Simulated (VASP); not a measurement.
# Fe (Im-3m) in VASP: notebook

Fe is run at these levels: PBE; tasks: single point.

All numbers are computed with VASP 6.6.1; they aren't measurements. Logs are shortened: lines on timing, memory, paths and dates and some standing lists are left out, and cuts for length are marked.

## 1. The cell of the first run

Symmetry: Im-3m, No. 229, cubic system. The conventional cell has a = 2.762 Å, b = 2.762 Å, c = 2.762 Å, α = 90.00°, β = 90.00°, γ = 90.00°. Within 3.2 Å of Fe (site symmetry m-3m) lie 14 Fe at 2.39 to 2.76 Å.

## 2. Single point, PBE

Input file INCAR:

```
SYSTEM = Fe
PREC = Accurate
ENCUT = 600
EDIFF = 1E-6
ISMEAR = -1
SIGMA = 0.1
LREAL = .False.
LASPH = .True.
NELM = 120
ALGO = Normal
ISIF = 2
LWAVE = .False.
LCHARG = .True.
GGA = PE
LELF = .True.
LVHAR = .True.
NBANDS = 10
GGA_COMPAT = .False.
```

Input file KPOINTS:

```
Automatic mesh
0
Gamma
  4 4 4
  0 0 0
```

Input file POSCAR:

```
Fe
1.0
   -1.3807996972      1.3807996972      1.3807996972
    1.3807996972     -1.3807996972      1.3807996972
    1.3807996972      1.3807996972     -1.3807996972
Fe
1
Direct
    0.0000000000      0.0000000000      0.0000000000
```

Potentials or basis: VASP PAW PBE potentials, release 64 (Fe).

Launch:

```sh
$ cat potpaw_PBE.64/Fe/POTCAR > POTCAR
$ mpirun -np 1 vasp_std > vasp.out
```

OUTCAR:

```text
SYSTEM = Fe
   PREC = Accurate
   ENCUT = 600
   EDIFF = 1E-6
   ISMEAR = -1
   LREAL = .False.
   LASPH = .True.
   NELM = 120
   ISIF = 2
   GGA = PE

 ion  position               nearest neighbor table
   1  0.000  0.000  0.000-

  LATTYP: Found a body centered cubic cell.
 ALAT       =     2.7615993944

  Lattice vectors:

 A1 = (  -1.3807996972,   1.3807996972,   1.3807996972)
 A2 = (   1.3807996972,  -1.3807996972,   1.3807996972)
 A3 = (   1.3807996972,   1.3807996972,  -1.3807996972)

Analysis of symmetry for initial positions (statically):
=====================================================================
 Subroutine PRICEL returns:
 Original cell was already a primitive cell.

 Routine SETGRP: Setting up the symmetry group for a
 body centered cubic supercell.

 Subroutine GETGRP returns: Found 48 space group operations
 (whereof 48 operations were pure point group operations)
 out of a pool of 48 trial point group operations.

The static configuration has the point symmetry O_h .

Analysis of symmetry for dynamics (positions and initial velocities):
=====================================================================
 Subroutine PRICEL returns:
 Original cell was already a primitive cell.

 Routine SETGRP: Setting up the symmetry group for a
 body centered cubic supercell.

 Subroutine GETGRP returns: Found 48 space group operations
 (whereof 48 operations were pure point group operations)
 out of a pool of 48 trial point group operations.

The dynamic configuration has the point symmetry O_h .

 Subroutine INISYM returns: Found 48 space group operations
 (whereof 48 operations are pure point group operations),
 and found     1 'primitive' translations

----------------------------------------------------------------------------------------

                                     Primitive cell

  volume of cell :      10.5306

  direct lattice vectors                    reciprocal lattice vectors
    -1.380799697  1.380799697  1.380799697     0.000000000  0.362109002  0.362109002
     1.380799697 -1.380799697  1.380799697     0.362109002  0.000000000  0.362109002
     1.380799697  1.380799697 -1.380799697     0.362109002  0.362109002  0.000000000

  length of vectors
     2.391615231  2.391615231  2.391615231     0.512099461  0.512099461  0.512099461

  position of ions in fractional coordinates (direct lattice)
     0.000000000  0.000000000  0.000000000

  ion indices of the primitive-cell ions
   primitive index   ion index
                 1           1

----------------------------------------------------------------------------------------

 KPOINTS: Automatic mesh

Automatic generation of k-mesh.
 Grid dimensions read from file:
 generate k-points for:    4    4    4

 Generating k-lattice:

  Cartesian coordinates                     Fractional coordinates (reciprocal lattice)
     0.000000000  0.090527250  0.090527250     0.250000000  0.000000000  0.000000000
     0.090527250  0.000000000  0.090527250     0.000000000  0.250000000  0.000000000
     0.090527250  0.090527250  0.000000000     0.000000000  0.000000000  0.250000000

  Length of vectors
     0.128024865  0.128024865  0.128024865

  Shift w.r.t. Gamma in fractional coordinates (k-lattice)
     0.000000000  0.000000000  0.000000000

 Subroutine IBZKPT returns following result:
 ===========================================

 Found      8 irreducible k-points:

 Following reciprocal coordinates:
            Coordinates               Weight
  0.000000  0.000000  0.000000      1.000000
  0.250000  0.000000  0.000000     12.000000
  0.500000  0.000000  0.000000      6.000000
  0.250000  0.250000  0.000000     24.000000
  0.250000  0.250000  0.250000      2.000000
 -0.250000  0.250000  0.250000      6.000000
  0.500000  0.500000  0.250000     12.000000
  0.500000  0.500000  0.500000      1.000000
   k-points           NKPTS =      8   k-points in BZ     NKDIM =      8   number of bands    NBANDS=     10
   number of dos      NEDOS =    301   number of ions     NIONS =      1
   total plane-waves  NPLWV =   8000
   dimension x,y,z NGX =    20 NGY =   20 NGZ =   20
   dimension x,y,z NGXF=    40 NGYF=   40 NGZF=   40
   ions per type =               1
   NGX,Y,Z   is equivalent  to a cutoff of  13.90, 13.90, 13.90 a.u.
   NGXF,Y,Z  is equivalent  to a cutoff of  27.80, 27.80, 27.80 a.u.
 SYSTEM =  Fe
   PREC   = accura    normal or accurate (medium, high low for compatibility)
   ISTART =      0    job   : 0-new  1-cont  2-samecut
   ICHARG =      2    charge: 1-file 2-atom 10-const
   ISPIN  =      1    spin polarized calculation?
   LNONCOLLINEAR =      F non collinear calculations
   LSORBIT =      F    spin-orbit coupling
   LASPH  =      T    aspherical Exc in radial PAW
   ENCUT  =  600.0 eV  44.10 Ry    6.64 a.u.   4.78  4.78  4.78*2*pi/ulx,y,z
   NELM   =    120;   NELMIN=  2; NELMDL= -5     # of ELM steps
   EDIFF  = 0.1E-05   stopping-criterion for ELM
   LREAL  =      F    real-space projection
   EDIFFG = 0.1E-04   stopping-criterion for IOM
   NSW    =      0    number of steps for IOM
   IBRION =     -1    ionic relax: 0-MD 1-quasi-New 2-CG
   NFREE  =      0    steps in history (QN), initial steepest desc. (CG)
   ISIF   =      2    stress and relaxation
   ISYM   =      2    0-nonsym 1-usesym 2-fastsym
   POTIM  = 0.5000    time-step for ionic-motion
   TEBEG  =    0.0;   TEEND  =   0.0 temperature during run
   PSTRESS=    0.0 pullay stress
   NELECT =       8.0000    total number of electrons
   NUPDOWN=      -1.0000    fix difference up-down
   EMIN   =  10.00;   EMAX   =-10.00  energy-range for DOS
   EFERMI =   0.00;   METHOD = LEGACY
   ISMEAR =    -1;   SIGMA  =   0.10  broadening in eV -4-tet -1-fermi 0-gaus
   EFERMI_NEDOS =   21; number of points for ismear=-14 and -15
   IALGO  =     38    algorithm
   IMIX   =      4    mixing-type and parameters
     AMIX     =   0.40;   BMIX     =  1.00
     AMIX_MAG =   1.60;   BMIX_MAG =  1.00
  volume/ion in A,a.u.               =      10.53        71.06
  Fermi-wavevector in a.u.,A,eV,Ry     =   1.493783  2.822840 30.359868  2.231387
  Thomas-Fermi vector in A             =   2.606139
   LORBIT       =      0    0 simple, 1 ext, 2 COOP (PROOUT), +10 PAW based schemes
   GGA     = PE    functional components
   LHFCALC =     F    Hartree Fock is set to
   AEXX    =    0.0000 exact exchange contribution
   IVDW    =     0    specifies the selected vdW correction
   LEPSILON=     F    determine dielectric tensor
   LRPA    =     F    only Hartree local field effects (RPA)
 non-spin polarized calculation
  energy-cutoff  :      600.00
  volume of cell :       10.53
 maximum number of plane-waves:       370
   NGX =  9   NGY =  9   NGZ =  9

 number of electron       7.9999995 magnetization

 Free energy of the ion-electron system (eV)
  ---------------------------------------------------
  ext. energy  EPLUGINS =         0.00000000
  ---------------------------------------------------
  free energy    TOTEN  =        -7.79409231 eV

  energy without entropy =       -7.67906584  energy(sigma->0) =       -7.73657908

 E-fermi :   6.7818     XC(G=0): -13.5673

 val. band max:        6.6664907335   @ k =   0.2500   0.2500   0.0000
 cond. band min:       6.8211635071   @ k =   0.5000   0.0000   0.0000
 fundamental gap:      0.1546727736
 Fermi energy:         6.7817919114

 k-point     1 :       0.0000    0.0000    0.0000
  band No.  band energies     occupation
      1      -2.1742      2.00000
      2       5.1002      2.00000
      3       5.1002      2.00000
      4       5.1002      2.00000
      5       6.8350      0.74013
      6       6.8350      0.74007
      7      32.2917      0.00000
      8      32.2917      0.00000
      9      32.2917      0.00000
     10      38.0670      0.00000

 k-point     2 :       0.2500    0.0000    0.0000
  band No.  band energies     occupation
      1       0.2527      2.00000
      2       4.4145      2.00000
      3       4.8506      2.00000
      4       6.5283      1.85310
      5       6.5666      1.79170
      6       6.9249      0.38582
      7      23.6101      0.00000
      8      28.7076      0.00000
      9      31.8058      0.00000
     10      32.6901      0.00000

 k-point     3 :       0.5000    0.0000    0.0000
  band No.  band energies     occupation
      1       1.9149      2.00000
      2       3.7854      2.00000
      3       6.8212      0.80565
      4       7.0905      0.08731
      5       7.1933      0.03214
      6       8.2636      0.00000
      7      15.3448      0.00000
      8      25.6563      0.00000
      9      28.3852      0.00000
     10      31.5427      0.00000

 k-point     4 :       0.2500    0.2500    0.0000
  band No.  band energies     occupation
      1       2.8474      2.00000
      2       3.8224      2.00000
      3       4.4473      2.00000
      4       6.6665      1.52012
      5       7.2215      0.02434
      6      10.0022      0.00000
      7      18.7464      0.00000
      8      19.7929      0.00000
      9      27.6636      0.00000
     10      34.3020      0.00000

 k-point     5 :       0.2500    0.2500    0.2500
  band No.  band energies     occupation
      1       3.8237      2.00000
      2       3.8237      2.00000
      3       3.8237      2.00000
      4       7.1370      0.05572
      5       7.1370      0.05571
      6      16.2368      0.00000
      7      16.2368      0.00000
      8      16.2368      0.00000
      9      18.8111      0.00000
     10      47.0159      0.00000

 k-point     6 :      -0.2500    0.2500    0.2500
  band No.  band energies     occupation
      1       1.9990      2.00000
      2       4.4266      2.00000
      3       5.5620      1.99999
      4       5.5620      1.99999
      5       6.4820      1.90492
      6       8.0740      0.00000
      7      25.0561      0.00000
      8      25.0561      0.00000
      9      25.1999      0.00000
     10      27.8402      0.00000

 k-point     7 :       0.5000    0.5000    0.2500
  band No.  band energies     occupation
      1       2.8458      2.00000
      2       3.4505      2.00000
      3       5.4931      1.99999
      4       6.2504      1.99021
      5       8.1020      0.00000
      6      12.6065      0.00000
      7      15.6832      0.00000
      8      21.5623      0.00000
      9      24.9533      0.00000
     10      30.6850      0.00000

 k-point     8 :       0.5000    0.5000    0.5000
  band No.  band energies     occupation
      1       2.1724      2.00000
      2       2.1724      2.00000
      3       7.9428      0.00002
      4       7.9428      0.00002
      5       7.9428      0.00002
      6      17.2729      0.00000
      7      17.2729      0.00000
      8      17.2729      0.00000
      9      23.5787      0.00000
     10      23.5787      0.00000

------------------------ aborting loop because EDIFF is reached ----------------------------------------

  FORCE on cell =-STRESS in cart. coord.  units (eV):
  Direction    XX          YY          ZZ          XY          YZ          ZX
  --------------------------------------------------------------------------------------
  -------------------------------------------------------------------------------------
  Total        0.0151382      0.0151382      0.0151382      0.0000000      0.0000000     -0.0000000
  in kB        2.3032000      2.3032000      2.3032000      0.0000000      0.0000000     -0.0000000
  external PRESSURE =       2.3032000 kB  Pullay stress =       0.0000000 kB

 VOLUME and BASIS-vectors are now :
 -----------------------------------------------------------------------------
  energy-cutoff  :      600.00
  volume of cell :       10.53
      direct lattice vectors                 reciprocal lattice vectors
    -1.380799697  1.380799697  1.380799697     0.000000000  0.362109002  0.362109002
     1.380799697 -1.380799697  1.380799697     0.362109002  0.000000000  0.362109002
     1.380799697  1.380799697 -1.380799697     0.362109002  0.362109002  0.000000000

 POSITION                                       TOTAL-FORCE (eV/Angst)
 -----------------------------------------------------------------------------------
      0.00000      0.00000      0.00000         0.000000      0.000000      0.000000
 -----------------------------------------------------------------------------------
    total drift:                                0.000000      0.000000      0.000000

  FREE ENERGIE OF THE ION-ELECTRON SYSTEM (eV)
  ---------------------------------------------------
  free  energy   TOTEN  =        -7.7940923093 eV

  energy  without entropy=       -7.6790658424  energy(sigma->0) =       -7.73657908
```

It took 3.3 s on 1 thread of Intel Xeon 8259CL, shared host; peak memory 0.12 GiB.

What came out:

- Free energy: -7.7941 eV
- Pressure: 0.2 GPa
- Band gap on the k mesh: zero (band 4 reaches 7.94 eV, above the bottom of band 5 at 6.48 eV)

Levels at points of the mesh, in eV from the Fermi level:
| k point | band 1 | band 2 | band 3 | band 4 | band 5 | band 6 | band 7 | band 8 | band 9 |
| --- | --- | --- | --- | --- | --- | --- | --- | --- | --- |
| (0.00, 0.00, 0.00) | -8.96 | -1.68 | -1.68 | -1.68 | 0.05 | 0.05 | 25.51 | 25.51 | 25.51 |
| (0.50, 0.00, 0.00) | -4.87 | -3.00 | 0.04 | 0.31 | 0.41 | 1.48 | 8.56 | 18.87 | 21.60 |
| (0.50, 0.50, 0.50) | -4.61 | -4.61 | 1.16 | 1.16 | 1.16 | 10.49 | 10.49 | 10.49 | 16.80 |

Caveat: the k points lie up to 0.80 Å⁻¹ apart; the run has no spin polarisation. Spin polarisation is off, so any magnetic state and its effect on volume and gap are missing.

## 3. Single point, PBE

Edit INCAR of step 2 so:

```diff
@@ -12,6 +12,4 @@
 LWAVE = .False.
-LCHARG = .True.
+LCHARG = .False.
 GGA = PE
-LELF = .True.
-LVHAR = .True.
 NBANDS = 10
```

Input file KPOINTS:

```
regular mesh
0
Gamma
  6 6 6
  0 0 0
```

POSCAR is that of step 2.

Potentials or basis: VASP PAW PBE potentials, release 64 (Fe).

Launch:

```sh
$ cat potpaw_PBE.64/Fe/POTCAR > POTCAR
$ mpirun -np 1 vasp_std > vasp.out
```

It took 3.6 s on 1 thread of Intel Xeon 8259CL, shared host; peak memory 0.12 GiB.

The run converged. Its results:

```
Free energy            : -7.7641 eV
Pressure               : 0.9 GPa
Band gap on the k mesh : zero (band 4 reaches 7.79 eV, above the bottom of band 5 at 5.64 eV)
```

Levels at points of the mesh, in eV from the Fermi level:
```csv
k point,band 2,band 3,band 4,band 5,band 6,band 7
"(0.00, 0.00, 0.00)",-1.81,-1.81,-1.81,-0.07,-0.07,25.52
"(0.50, 0.00, 0.00)",-3.11,-0.09,0.18,0.41,1.33,8.48
"(0.50, 0.50, 0.50)",-4.68,1.01,1.01,1.01,10.48,10.48
```

Caveat: the k points lie up to 0.54 Å⁻¹ apart; the run has no spin polarisation.

## 4. Single point, PBE

Input file INCAR:

```
ALGO     = Normal         # electronic algorithm
EDIFF    = 1E-6           # SCF threshold, eV
ENCUT    = 600            # plane-wave cutoff, eV
GGA      = PE             # functional
GGA_COMPAT= False        
ISIF     = 2              # what is computed and relaxed
ISMEAR   = -1             # smearing method
LASPH    = True           # aspherical terms in the spheres
LCHARG   = False          # write CHGCAR
LREAL    = False          # projectors in reciprocal space
LWAVE    = False          # write WAVECAR
NBANDS   = 10             # bands
NELM     = 120            # most SCF steps
PREC     = Accurate       # precision mode
SIGMA    = 0.1            # smearing width, eV
```

Input file KPOINTS:

```
k-points
0
Gamma
  8 8 8
```

POSCAR is that of step 3.

Launch:

```sh
$ cat potpaw_PBE.64/Fe/POTCAR > POTCAR
$ mpirun -np 1 vasp_std > vasp.out
```

It took 4.4 s on 1 thread of Intel Xeon 8259CL, shared host; peak memory 0.13 GiB.

Results (log left out):

- Free energy: -7.8300 eV
- Pressure: -0.8 GPa
- Band gap on the k mesh: zero (band 4 reaches 7.74 eV, above the bottom of band 5 at 5.97 eV)

Levels at points of the mesh, in eV from the Fermi level:
```
           k point  band 1  band 2  band 3  band 4  band 5  band 6  band 7  band 8
(0.00, 0.00, 0.00)   -8.91   -1.80   -1.80   -1.80   -0.06   -0.06   25.58   25.58
(0.50, 0.00, 0.00)   -4.90   -3.09   -0.08    0.19    0.46    1.33    8.51   18.94
(0.50, 0.50, 0.50)   -4.65   -4.65    1.02    1.02    1.02   10.52   10.52   10.52
```

Caveat: the k points lie up to 0.40 Å⁻¹ apart; the run has no spin polarisation. Spin polarisation is off, so any magnetic state and its effect on volume and gap are missing.

## 5. Single point, PBE

Input file INCAR:

```
ALGO = Normal
EDIFF = 1E-6
ENCUT = 600
GGA = PE
GGA_COMPAT = False
ISIF = 2
ISMEAR = -1
LASPH = True
LCHARG = False
LREAL = False
LWAVE = False
NBANDS = 10
NELM = 120
PREC = Accurate
SIGMA = 0.1
```

Input file KPOINTS:

```
k-points
0
Gamma
  10 10 10
```

POSCAR is that of step 4.

Launch:

```sh
$ cat potpaw_PBE.64/Fe/POTCAR > POTCAR
$ mpirun -np 1 vasp_std > vasp.out
```

Wall time 6.1 s (1 thread of Intel Xeon 8259CL, shared host); peak memory 0.12 GiB.

It converged, with:

```yaml
Free_energy: -7.8175 eV
Pressure: -0.4 GPa
Band_gap_on_the_k_mesh: zero (band 4 reaches 7.73 eV, above the bottom of band 5 at 5.85 eV)
```

Levels at points of the mesh, in eV from the Fermi level:
```
           k point  band 1  band 2  band 3  band 4  band 5  band 6  band 7  band 8
(0.00, 0.00, 0.00)   -8.87   -1.77   -1.77   -1.77   -0.04   -0.04   25.62   25.62
(0.50, 0.00, 0.00)   -4.87   -3.06   -0.06    0.21    0.50    1.36    8.54   18.98
(0.50, 0.50, 0.50)   -4.62   -4.62    1.04    1.04    1.04   10.56   10.56   10.56
```

Caveat: the run has no spin polarisation. Spin polarisation is off, so any magnetic state and its effect on volume and gap are missing.

## 6. Single point, PBE

Input file INCAR:

```
  PREC = Accurate
  ENCUT = 600
  EDIFF = 1E-6
  ISMEAR = -1
  SIGMA = 0.1
  LREAL = F
  LASPH = T
  NELM = 120
  ALGO = Normal
  ISIF = 2
  LWAVE = F
  LCHARG = T
  GGA = PE
  LELF = T
  LVHAR = T
  NBANDS = 10
  GGA_COMPAT = F
```

Input file KPOINTS:

```
regular mesh
0
Gamma
  13 13 13
```

POSCAR is that of step 5.

Potentials or basis: VASP PAW PBE potentials, release 64 (Fe).

Launch:

```sh
$ cat potpaw_PBE.64/Fe/POTCAR > POTCAR
$ mpirun -np 1 vasp_std > vasp.out
```

Wall time 9.8 s (1 thread of Intel Xeon 8259CL, shared host); peak memory 0.13 GiB.

The run converged. Its results:

* Free energy: -7.8174 eV
* Pressure: -0.5 GPa
* Band gap on the k mesh: zero (band 4 reaches 7.62 eV, above the bottom of band 5 at 5.62 eV)

Levels at points of the mesh, in eV from the Fermi level:
```tsv
k point	band 1	band 2	band 3	band 4	band 5	band 6	band 7	band 8
(0.00, 0.00, 0.00)	-8.88	-1.78	-1.78	-1.78	-0.04	-0.04	25.61	25.61
```

Caveat: the run has no spin polarisation. Spin polarisation is off, so any magnetic state and its effect on volume and gap are missing.

## 7. Summary

| k mesh | gap on the mesh (eV) | pressure (GPa) |
| --- | --- | --- |
| 4 × 4 × 4 | none | 0.2 |
| 6 × 6 × 6 | none | 0.9 |
| 8 × 8 × 8 | none | -0.8 |
| 10 × 10 × 10 | none | -0.4 |
| 13 × 13 × 13 | none | -0.5 |

Alike in all rows: task single point; level PBE; potentials or basis VASP PAW PBE potentials, release 64 (Fe); no spin polarisation; cell as given; cutoff (eV) 600; smearing fermi-dirac 0.1 eV.

Caveats: some runs use coarse meshes; the run has no spin polarisation.

Total energies depend on the potentials used, so only differences within one code and one set of settings carry meaning.
